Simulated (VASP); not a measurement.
Ta4P3 (a cell with a defect), 7 atoms in the cell. The cell holds a defect, 7 atoms: a = 6.268 Å, b = 3.337 Å, c = 6.443 Å, α = 87.92°, β = 75.63°, γ = 104.62°. 

- Program: VASP 6.6.1
- Task: molecular dynamics
- Functional: PBE
- Potentials or basis: VASP PAW PBE potentials, release 64 (Ta_pv, P)
- Cutoff: 520 eV
- k mesh: 3 × 5 × 3
- Occupations: fermi-dirac, width 0.1 eV
- Spin: no spin polarisation
- Dipole correction: no
- Further INCAR settings: ALGO = Normal; EDIFF = 1e-05; NBANDS = 38; ISYM = 0; IBRION = 0; POTIM = 1.5; NSW = 30

Potentials or basis: VASP PAW PBE potentials, release 64 (Ta_pv, P).

Run with:

```console
$ cat potpaw_PBE.64/Ta_pv/POTCAR potpaw_PBE.64/P/POTCAR > POTCAR
$ mpirun -np 1 vasp_std > vasp.out
```

Hardware: 1 thread of Intel(R) Xeon(R) 6975P-C (Granite Rapids) (shared host).

Question: How long does it take, and how much memory?

Answer: Wall time 11 min on 1 thread of Intel(R) Xeon(R) 6975P-C (Granite Rapids), on a shared host, peak memory 0.38 GiB. Counts: scf iterations 132, k points 23, ion steps 30.
